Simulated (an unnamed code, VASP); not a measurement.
**One calculation of Ti, two programs**

```xyz
2
Lattice="2.9385 0.0000 0.0000 -1.4692 2.5448 0.0000 0.0000 0.0000 4.7902" Properties=species:S:1:pos:R:3 pbc="T T T"
Ti    0.0000    1.6965    1.1975
Ti    1.4692    0.8483    3.5926
```

Change from the starting cell: strain along c alone, the other axes held, atoms relaxed: +3.0 %.

Alike in both runs: task single point; functional PBE; k mesh 24 × 24 × 12; occupations gaussian, width 0.1 eV; no spin polarisation.

|  | VASP | unnamed code |
| --- | --- | --- |
| version | VASP 6.6.1 | unnamed code |
| potentials or method | VASP PAW PBE potentials, release 64 (Ti_sv) | scalar-relativistic, plane waves, PAW |
| plane-wave cutoff (eV) | 520 | 420 |
| valence electrons in the cell | 24 | 24 |

|  | VASP | unnamed code | unnamed code less VASP |
| --- | --- | --- | --- |
| gap on the k mesh at the Fermi level (eV) | none | none | - |
| pressure (GPa) | -3.5 | -3.1 | +0.33 |
| traceless stress, the component that is largest in VASP (GPa) | -2.10 | -2.11 | -0.014 |

A gap of «none» marks a metal or a gap that the smearing closes.

Cost of the runs:

|  | VASP | unnamed code |
| --- | --- | --- |
| wall time | not given | 7.5 s |
| run on | 1 core | 1 thread |
| processor | Intel Xeon Platinum 8488C (Sapphire Rapids) | Intel Xeon Platinum 8488C (Sapphire Rapids) |
| launch command | `mpirun -np 1 vasp_std > vasp.out` | `dft run input.yaml --threads 1 --pin off --max-ram 2560MiB --backend cpu --events-out ev --progress --plain --runs-dir out` |

Each run was timed once on a host shared with other jobs, which can slow it. A time includes anything else that the run computed. The unnamed code was a development build. These times show the scale of the cost.
